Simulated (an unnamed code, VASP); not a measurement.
K2S in VASP and in the unnamed code

```
K S
1.0
     0.00000    3.70272    3.70272
     3.70272    0.00000    3.70272
     3.70272    3.70272    0.00000
K S
2 1
Cartesian
  1.8514 1.8514 1.8514
  5.5541 5.5541 5.5541
  0.0000 0.0000 0.0000
```

Alike in both runs: task single point; functional HSE06; k mesh 3 × 3 × 3; no spin polarisation.

```csv
,VASP,unnamed code
version,VASP 6.6.1,unnamed code
potentials or method,"VASP PAW PBE potentials, release 64 (K_sv, S)",plane waves
plane-wave cutoff (eV),400,420
occupations,"gaussian, width 0.01 eV",fixed
valence electrons in the cell,24,24
```

```tsv
	VASP	unnamed code	unnamed code less VASP
gap on the k mesh at the Fermi level (eV)	3.33	3.34	+0.005
pressure (GPa)	0.2	0.1	-0.06
```

The unnamed code's warnings: stress exchange threshold loose, stress scf threshold loose.

The k mesh is coarse, so the values compare programs but aren't converged.

Run times:

|  | VASP | unnamed code |
| --- | --- | --- |
| wall time | not given | 5.4 s |
| run on | 1 core | 4 threads |
| processor | AMD EPYC 7R13 (Zen 3) | not recorded |
| launch command | `mpirun -np 1 vasp_std > vasp.out` | `dft run input.yaml --threads 4 --pin off --max-ram 3686MiB --backend cpu --events-out ev --progress --plain --runs-dir out` |

Each time is that of a single run on a host shared with other jobs, which can slow it. A run may also have computed things that aren't shown. The unnamed code was a development build. These times show the scale of the cost.
